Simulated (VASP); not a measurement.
Runs of VASP 6.6.1 on ScSi2. The structure is that of space group P6/mmm (No. 191), or close to it. The cells are those of the table. 

```csv
task,level,cell,cutoff (eV),gap on the mesh (eV),pressure (GPa)
single point,PBE+D3(BJ),"a = 4.041, b = 4.041, c = 3.591 Å, angles 90.0, 90.0, 120.0°, 3 atoms",500,none,-4.2
relaxation of shape and atoms at fixed volume,PBE,"relaxed from a = 3.631, b = 3.631, c = 3.932 Å, angles 90.0, 90.0, 120.0°, 3 atoms",500,none,14.6
single point,r2SCAN+rVV10,"a = 3.985, b = 3.985, c = 3.634 Å, angles 90.0, 90.0, 120.0°, 3 atoms",550,none,(a)
single point,RPBE,"a = 4.082, b = 4.082, c = 3.751 Å, angles 90.0, 90.0, 120.0°, 3 atoms",500,none,(b)
single point,PBE+D3(BJ),"a = 3.913, b = 3.913, c = 3.385 Å, angles 90.0, 90.0, 120.0°, 3 atoms",500,none,9.1
single point,RPBE+D4,"a = 3.919, b = 3.919, c = 3.375 Å, angles 90.0, 90.0, 120.0°, 3 atoms",500,none,7.8
single point,revPBE+D3(BJ),"a = 4.007, b = 4.007, c = 3.541 Å, angles 90.0, 90.0, 120.0°, 3 atoms",500,none,-4.0
single point,RPBE,"a = 4.065, b = 4.065, c = 3.649 Å, angles 90.0, 90.0, 120.0°, 3 atoms",500,none,-0.4
```

Alike in all rows: potentials or basis VASP PAW PBE potentials, release 64 (Sc_sv, Si); no spin polarisation; k mesh 8 × 8 × 6; smearing gaussian 0.05 eV.

Problem. Estimate the missing entries.

Solution. (a) 0.3; (b) -2.8.

Caveats: an odd number of electrons without spin polarisation forces a metal; a magnetic or distorted state may lie lower; the PAW data sets were made with another functional, which shifts forces and pressure a little (at least some runs); three body term missing (at least some runs); the cell stands under tension (at least some runs); the cell stands under pressure (at least some runs).

A gap of «none» marks levels without a gap at the run's occupations.

Time and hardware: 7 timed runs behind this (inputs of 3 atoms) took 24 s to 3.3 min of wall time each (median 29 s), on one MPI rank of Intel Xeon (Emerald Rapids) or Intel Xeon 8481C. Of these: RPBE single point (2 runs), 24 to 26 s each; RPBE+D4 single point, 29 s; PBE+D3(BJ) single point (2 runs), 29 to 41 s each; PBE cell relaxation, 93 s. Launch command: `mpirun -np 1 vasp_std > vasp.out`. This isn't a like-for-like benchmark. The hosts were shared with other jobs.
